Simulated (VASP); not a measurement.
ZrWSe3: single point with PBE

Crystal: ZrWSe3.

```
CELL_PARAMETERS angstrom
6.81670 0.00000 0.00000
-3.40835 5.90343 0.00000
0.00000 0.00000 5.60061
ATOMIC_POSITIONS crystal
Zr 0.00000 0.00000 0.00000
Zr 0.00000 0.00000 0.50000
W 0.33333 0.66667 0.75000
W 0.66667 0.33333 0.25000
Se 0.19167 0.38334 0.25000
Se 0.80833 0.19167 0.75000
Se 0.61666 0.80833 0.25000
Se 0.80833 0.61666 0.75000
Se 0.19167 0.80833 0.25000
Se 0.38334 0.19167 0.75000
```

The cell was generated, and may not be a known phase.

```
Program             : VASP 6.6.1
Task                : single point
Functional          : PBE
Potentials or basis : VASP PAW PBE potentials, release 64 (Zr_sv, W_sv, Se)
Cutoff              : 500 eV
k mesh              : 2 × 2 × 2
Occupations         : gaussian, width 0.15 eV
Spin                : no spin polarisation
```

| Item | Value |
| --- | --- |
| Pressure | 0.3 GPa |
| Largest force | 0.016 eV/Å |
| Band gap on the k mesh | zero (bands 44 and 45 overlap by 0.23 eV) |

Forces in eV/Å, atoms in the order of the input:
```
Zr   0.000  0.000  0.000
Zr   0.000  0.000  0.000
W    0.000  0.000  0.000
W    0.000  0.000  0.000
Se   0.000  0.016  0.000
Se  -0.013  0.008  0.000
Se  -0.013 -0.008  0.000
Se   0.000 -0.016  0.000
Se   0.013 -0.008  0.000
Se   0.013  0.008  0.000
```

Stress tensor (GPa, compression positive):
```
 0.44  0.00  0.00
 0.00  0.44  0.00
 0.00  0.00 -0.05
```

Levels at points of the mesh, in eV from the Fermi level:
```csv
k point,band 41,band 42,band 43,band 44,band 45,band 46,band 47,band 48
"(0.00, 0.00, 0.00)",-0.83,-0.65,-0.21,-0.21,0.06,0.06,0.14,0.16
"(0.50, 0.00, 0.00)",-0.65,-0.30,-0.14,0.12,0.19,0.26,0.40,0.48
"(0.00, 0.00, 0.50)",-0.53,-0.53,-0.12,-0.12,-0.12,-0.12,0.08,0.08
"(0.50, 0.00, 0.50)",-0.21,-0.21,-0.06,-0.06,0.05,0.05,0.44,0.44
```

Wall time 2.7 min on 1 thread of Intel Xeon 8481C, on a shared host, peak memory 0.32 GiB.

Caveat: the k points lie up to 0.56 Å⁻¹ apart; spin-orbit coupling is left out, which moves the levels of the heavy elements.
